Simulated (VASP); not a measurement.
# Ge2N (Fm-3m) in VASP: single point with PBE

Aim: the single point of Ge2N with PBE.

Everything below comes from runs of VASP 6.6.1. Logs are shortened: lines on timing, memory, paths and dates and some standing lists are left out, and cuts for length are marked.

### 1 The cell of the first run

The structure is cubic, space group Fm-3m (No. 225). The conventional cell has a = 5.600 Å, b = 5.600 Å, c = 5.600 Å, α = 90.00°, β = 90.00°, γ = 90.00°. N (site symmetry m-3m) has 8 Ge at 2.42 Å within 3.2 Å. Ge (site symmetry -43m) has 4 N at 2.42 Å and 6 Ge at 2.80 Å within 3.2 Å.

### 2 Single point, PBE

POSCAR reads:

```
Ge2N
1.0
    0.0000000000      2.8000460000      2.8000460000
    2.8000460000      0.0000000000      2.8000460000
    2.8000460000      2.8000460000      0.0000000000
N Ge
1 2
Direct
    0.0000000000      0.0000000000      0.0000000000
    0.2500000000      0.2500000000      0.2500000000
    0.7500000000      0.7500000000      0.7500000000
```

INCAR.step1 reads:

```
SYSTEM = Ge2N
ALGO     = Normal         ! electronic algorithm
EDIFF    = 1E-6           ! SCF threshold, eV
ENCUT    = 520            ! plane-wave cutoff, eV
GGA      = PE             ! functional
GGA_COMPAT= .FALSE.      
ISIF     = 2              ! what is computed and relaxed
ISMEAR   = -1             ! smearing method
LASPH    = .TRUE.         ! aspherical terms in the spheres
LCHARG   = .TRUE.         ! write CHGCAR
LORBIT   = 11             ! projections on sites
LREAL    = .FALSE.        ! projectors in reciprocal space
LWAVE    = .FALSE.        ! write WAVECAR
NBANDS   = 24             ! bands
NEDOS    = 2001           ! points of the DOS
NELM     = 120            ! most SCF steps
PREC     = Accurate       ! precision mode
SIGMA    = 0.1            ! smearing width, eV
```

KPOINTS.step1 reads:

```
k-points
0
G
  10 10 10
  0 0 0
```

INCAR.step2 reads:

```
SYSTEM = Ge2N
ALGO     = Normal         ! electronic algorithm
EDIFF    = 1E-6           ! SCF threshold, eV
ENCUT    = 520            ! plane-wave cutoff, eV
GGA      = PE             ! functional
GGA_COMPAT= .FALSE.      
ICHARG   = 11             ! starting density
ISIF     = 2              ! what is computed and relaxed
ISMEAR   = -5             ! smearing method
LASPH    = .TRUE.         ! aspherical terms in the spheres
LCHARG   = .FALSE.        ! write CHGCAR
LORBIT   = 11             ! projections on sites
LREAL    = .FALSE.        ! projectors in reciprocal space
LWAVE    = .FALSE.        ! write WAVECAR
NBANDS   = 24             ! bands
NEDOS    = 2001           ! points of the DOS
NELM     = 120            ! most SCF steps
PREC     = Accurate       ! precision mode
SIGMA    = 0.1            ! smearing width, eV
```

KPOINTS.step2 reads:

```
k-points
0
G
  15 15 15
  0 0 0
```

Potentials or basis: VASP PAW PBE potentials, release 64 (N, Ge_d).

Launch:

```bash
> cat potpaw_PBE.64/N/POTCAR potpaw_PBE.64/Ge_d/POTCAR > POTCAR
> cp INCAR.step1 INCAR
> cp KPOINTS.step1 KPOINTS
> mpirun -np 1 vasp_std > vasp.out
> cp INCAR.step2 INCAR
> cp KPOINTS.step2 KPOINTS
> mpirun -np 1 vasp_std > vasp.out
```

OUTCAR:

```text
SYSTEM = Ge2N
   EDIFF = 1E-6
   ENCUT = 520
   GGA = PE
   ICHARG = 11
   ISIF = 2
   ISMEAR = -5
   LASPH = .TRUE.
   LORBIT = 11
   LREAL = .FALSE.
   NELM = 120
   PREC = Accurate

 ion  position               nearest neighbor table
   1  0.000  0.000  0.000-
   2  0.250  0.250  0.250-   3 2.80   3 2.80   3 2.80   3 2.80   3 2.80   3 2.80
   3  0.750  0.750  0.750-   2 2.80   2 2.80   2 2.80   2 2.80   2 2.80   2 2.80

  LATTYP: Found a face centered cubic cell.
 ALAT       =     5.6000920000

  Lattice vectors:

 A1 = (   0.0000000000,   2.8000460000,   2.8000460000)
 A2 = (   2.8000460000,   0.0000000000,   2.8000460000)
 A3 = (   2.8000460000,   2.8000460000,   0.0000000000)

Analysis of symmetry for initial positions (statically):
=====================================================================
 Subroutine PRICEL returns:
 Original cell was already a primitive cell.

 Routine SETGRP: Setting up the symmetry group for a
 face centered cubic supercell.

 Subroutine GETGRP returns: Found 48 space group operations
 (whereof 48 operations were pure point group operations)
 out of a pool of 48 trial point group operations.

The static configuration has the point symmetry O_h .

Analysis of symmetry for dynamics (positions and initial velocities):
=====================================================================
 Subroutine PRICEL returns:
 Original cell was already a primitive cell.

 Routine SETGRP: Setting up the symmetry group for a
 face centered cubic supercell.

 Subroutine GETGRP returns: Found 48 space group operations
 (whereof 48 operations were pure point group operations)
 out of a pool of 48 trial point group operations.

The dynamic configuration has the point symmetry O_h .

 Subroutine INISYM returns: Found 48 space group operations
 (whereof 48 operations are pure point group operations),
 and found     1 'primitive' translations

----------------------------------------------------------------------------------------

                                     Primitive cell

  volume of cell :      43.9062

  direct lattice vectors                    reciprocal lattice vectors
     0.000000000  2.800046000  2.800046000    -0.178568495  0.178568495  0.178568495
     2.800046000  0.000000000  2.800046000     0.178568495 -0.178568495  0.178568495
     2.800046000  2.800046000  0.000000000     0.178568495  0.178568495 -0.178568495

  length of vectors
     3.959863028  3.959863028  3.959863028     0.309289706  0.309289706  0.309289706

  position of ions in fractional coordinates (direct lattice)
     0.000000000  0.000000000  0.000000000
     0.250000000  0.250000000  0.250000000
     0.750000000  0.750000000  0.750000000

  ion indices of the primitive-cell ions
   primitive index   ion index
                 1           1
                 2           2
                 3           3

----------------------------------------------------------------------------------------

 KPOINTS: k-points

Automatic generation of k-mesh.
 Grid dimensions read from file:
 generate k-points for:   15   15   15

 Generating k-lattice:

  Cartesian coordinates                     Fractional coordinates (reciprocal lattice)
    -0.011904566  0.011904566  0.011904566     0.066666667  0.000000000  0.000000000
     0.011904566 -0.011904566  0.011904566     0.000000000  0.066666667  0.000000000
     0.011904566  0.011904566 -0.011904566     0.000000000  0.000000000  0.066666667

  Length of vectors
     0.020619314  0.020619314  0.020619314

  Shift w.r.t. Gamma in fractional coordinates (k-lattice)
     0.000000000  0.000000000  0.000000000

 TETIRR: Found    484 inequivalent tetrahedra from    20250

 Subroutine IBZKPT returns following result:
 ===========================================

 Found    120 irreducible k-points:

 Following reciprocal coordinates:
            Coordinates               Weight
  0.000000  0.000000  0.000000      1.000000
  0.066667  0.000000  0.000000      8.000000
  0.133333  0.000000  0.000000      8.000000
  0.200000  0.000000  0.000000      8.000000
  0.266667  0.000000  0.000000      8.000000
  0.333333  0.000000  0.000000      8.000000
[... 16 lines left out ...]
  0.133333  0.133333  0.000000      6.000000
  0.200000  0.133333  0.000000     24.000000
 [... further k-points ...]
   k-points           NKPTS =    120   k-points in BZ     NKDIM =    120   number of bands    NBANDS=     24
   number of dos      NEDOS =   2001   number of ions     NIONS =      3
   total plane-waves  NPLWV =  27000
   dimension x,y,z NGX =    30 NGY =   30 NGZ =   30
   dimension x,y,z NGXF=    60 NGYF=   60 NGZF=   60
   ions per type =               1   2
   NGX,Y,Z   is equivalent  to a cutoff of  12.59, 12.59, 12.59 a.u.
   NGXF,Y,Z  is equivalent  to a cutoff of  25.19, 25.19, 25.19 a.u.
 SYSTEM =  Ge2N
   PREC   = accura    normal or accurate (medium, high low for compatibility)
   ISTART =      0    job   : 0-new  1-cont  2-samecut
   ICHARG =     11    charge: 1-file 2-atom 10-const
   ISPIN  =      1    spin polarized calculation?
   LNONCOLLINEAR =      F non collinear calculations
   LSORBIT =      F    spin-orbit coupling
   LASPH  =      T    aspherical Exc in radial PAW
   ENCUT  =  520.0 eV  38.22 Ry    6.18 a.u.   7.36  7.36  7.36*2*pi/ulx,y,z
   NELM   =    120;   NELMIN=  2; NELMDL=  0     # of ELM steps
   EDIFF  = 0.1E-05   stopping-criterion for ELM
   LREAL  =      F    real-space projection
   EDIFFG = 0.1E-04   stopping-criterion for IOM
   NSW    =      0    number of steps for IOM
   IBRION =     -1    ionic relax: 0-MD 1-quasi-New 2-CG
   NFREE  =      0    steps in history (QN), initial steepest desc. (CG)
   ISIF   =      2    stress and relaxation
   ISYM   =      2    0-nonsym 1-usesym 2-fastsym
   POTIM  = 0.5000    time-step for ionic-motion
   TEBEG  =    0.0;   TEEND  =   0.0 temperature during run
   PSTRESS=    0.0 pullay stress
   NELECT =      33.0000    total number of electrons
   NUPDOWN=      -1.0000    fix difference up-down
   EMIN   =  10.00;   EMAX   =-10.00  energy-range for DOS
   EFERMI =   0.00;   METHOD = LEGACY
   ISMEAR =    -5;   SIGMA  =   0.10  broadening in eV -4-tet -1-fermi 0-gaus
   EFERMI_NEDOS =   21; number of points for ismear=-14 and -15
   IALGO  =     38    algorithm
   IMIX   =      4    mixing-type and parameters
     AMIX     =   0.40;   BMIX     =  1.00
     AMIX_MAG =   1.60;   BMIX_MAG =  1.00
  volume/ion in A,a.u.               =      14.64        98.76
  Fermi-wavevector in a.u.,A,eV,Ry     =   1.488462  2.812785 30.143953  2.215518
  Thomas-Fermi vector in A             =   2.601493
   LORBIT       =     11    0 simple, 1 ext, 2 COOP (PROOUT), +10 PAW based schemes
   GGA     = PE    functional components
   LHFCALC =     F    Hartree Fock is set to
   AEXX    =    0.0000 exact exchange contribution
   IVDW    =     0    specifies the selected vdW correction
   LEPSILON=     F    determine dielectric tensor
   LRPA    =     F    only Hartree local field effects (RPA)
 non-spin polarized calculation
 Fermi weights with tetrahedron method with Bloechl corrections
  energy-cutoff  :      520.00
  volume of cell :       43.91
 maximum number of plane-waves:      1243
 NGX is ok and might be reduce to    30

 number of electron      33.0000031 magnetization

 Free energy of the ion-electron system (eV)
  ---------------------------------------------------
  ext. energy  EPLUGINS =         0.00000000
  ---------------------------------------------------
  free energy    TOTEN  =       -13.58096473 eV

  energy without entropy =      -13.58096473  energy(sigma->0) =      -13.58096473

 E-fermi :   7.3117     XC(G=0): -11.5043

 val. band max:        7.3788224474   @ k =   0.4667   0.0000   0.0000
 cond. band min:       7.2043691743   @ k =   0.0667   0.0667   0.0000
 fundamental gap:     -0.1744532731
 Fermi energy:         7.3116506918

 k-point     1 :       0.0000    0.0000    0.0000
  band No.  band energies     occupation
      1     -18.0001      2.00000
      2     -18.0001      2.00000
      3     -17.9249      2.00000
      4     -17.9249      2.00000
      5     -17.9249      2.00000
      6     -17.8103      2.00000
[... 16 lines left out ...]
     23      15.3928      0.00000
     24      15.3928      0.00000

 k-point     2 :       0.0667    0.0000    0.0000
  band No.  band energies     occupation
      1     -17.9975      2.00000
      2     -17.9975      2.00000
      3     -17.9240      2.00000
      4     -17.9234      2.00000
      5     -17.9234      2.00000
      6     -17.8114      2.00000
[... 16 lines left out ...]
     23      15.8354      0.00000
     24      15.8354      0.00000

 k-point     3 :       0.1333    0.0000    0.0000
  band No.  band energies     occupation
      1     -17.9898      2.00000
      2     -17.9898      2.00000
      3     -17.9211      2.00000
      4     -17.9191      2.00000
      5     -17.9191      2.00000
      6     -17.8150      2.00000
[... 16 lines left out ...]
     23      16.8464      0.00000
     24      16.8464      0.00000
[... 514 lines left out ...]
 k-point    23 :       0.1333    0.1333    0.0000
  band No.  band energies     occupation
      1     -17.9984      2.00000
      2     -17.9756      2.00000
      3     -17.9286      2.00000
      4     -17.9133      2.00000
      5     -17.9133      2.00000
      6     -17.8188      2.00000
[... 16 lines left out ...]
     23      15.6963      0.00000
     24      16.4137      0.00000

 k-point    24 :       0.2000    0.1333    0.0000
  band No.  band energies     occupation
      1     -17.9951      2.00000
      2     -17.9620      2.00000
      3     -17.9289      2.00000
      4     -17.9069      2.00000
      5     -17.9067      2.00000
      6     -17.8238      2.00000
[... 16 lines left out ...]
     23      16.3249      0.00000
     24      16.6825      0.00000

 [... further k-points ...]

------------------------ aborting loop because EDIFF is reached ----------------------------------------

  FORCE on cell =-STRESS in cart. coord.  units (eV):
  Direction    XX          YY          ZZ          XY          YZ          ZX
  --------------------------------------------------------------------------------------
  -------------------------------------------------------------------------------------
  Total        2.9113664      2.9113664      2.9113664     -0.0000000      0.0000000      0.0000000
  in kB      106.2385074    106.2385074    106.2385074     -0.0000000      0.0000000      0.0000000
  external PRESSURE =     106.2385074 kB  Pullay stress =       0.0000000 kB

 VOLUME and BASIS-vectors are now :
 -----------------------------------------------------------------------------
  energy-cutoff  :      520.00
  volume of cell :       43.91
      direct lattice vectors                 reciprocal lattice vectors
     0.000000000  2.800046000  2.800046000    -0.178568495  0.178568495  0.178568495
     2.800046000  0.000000000  2.800046000     0.178568495 -0.178568495  0.178568495
     2.800046000  2.800046000  0.000000000     0.178568495  0.178568495 -0.178568495

 POSITION                                       TOTAL-FORCE (eV/Angst)
 -----------------------------------------------------------------------------------
      0.00000      0.00000      0.00000        -0.000000      0.000000     -0.000000
      1.40002      1.40002      1.40002        -0.000000     -0.000000     -0.000000
      4.20007      4.20007      4.20007         0.000000      0.000000      0.000000
 -----------------------------------------------------------------------------------
    total drift:                               -0.000000      0.000000      0.000000

  FREE ENERGIE OF THE ION-ELECTRON SYSTEM (eV)
  ---------------------------------------------------
  free  energy   TOTEN  =       -13.5809647287 eV

  energy  without entropy=      -13.5809647287  energy(sigma->0) =      -13.58096473

 total charge

# of ion       s       p       d       tot
------------------------------------------
    1        1.368   2.120   0.000   3.488
    2        1.318   0.833  10.053  12.204
    3        1.318   0.833  10.053  12.204
--------------------------------------------------
tot          4.003   3.787  20.105  27.895
```

Run time: 2.3 min. Hardware: 1 thread of Intel Xeon 8481C, shared host; peak memory 0.23 GiB.

What came out:

| Quantity | Value |
| --- | --- |
| Valence electrons inside the program's atomic spheres | N 3.49; Ge 12.20 |

Caveat: an odd number of electrons without spin polarisation forces a metal; a magnetic or distorted state may lie lower.
